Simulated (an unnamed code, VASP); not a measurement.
W in VASP and in the unnamed code

```xyz
1
Lattice="-1.5677 1.5677 1.5677 1.5677 -1.5677 1.5677 1.5677 1.5677 -1.5677" Properties=species:S:1:pos:R:3 pbc="T T T"
W     0.0000    0.0000    0.0000
```

Alike in both runs: task single point; functional LDA; k mesh 14 × 14 × 14; occupations gaussian, width 0.03 eV; no spin polarisation.

|  | VASP | unnamed code |
| --- | --- | --- |
| version | VASP 6.6.1 | unnamed code |
| potentials or method | VASP PAW LDA potentials, release 64 (W_sv), cutoff 520 eV | plane waves (420 eV) with PAW, scalar-relativistic |
| valence electrons in the cell | 14 | 14 |

```tsv
	VASP	unnamed code	unnamed code less VASP
pressure (GPa)	1.8	-0.1	-1.87
```

LDA's correlation is that of Perdew and Zunger in VASP and of Perdew and Wang (1992) in the unnamed code.

Spin-orbit coupling is off throughout.

Run times:

|  | VASP | unnamed code |
| --- | --- | --- |
| wall time | not given | 0.56 s |
| run on | 1 core | 2 threads |
| processor | AMD EPYC 9R45 (Zen 5) | Arm Neoverse V2 |
| launch command | `mpirun -np 1 vasp_std > vasp.out` | `dft run input.yaml --threads 2 --pin off --max-ram 5120MiB --backend cpu --events-out ev --progress --plain --runs-dir out` |

Each run was timed once on a host shared with other jobs, which can slow it. A time includes anything else that the run computed. The unnamed code was a development build.
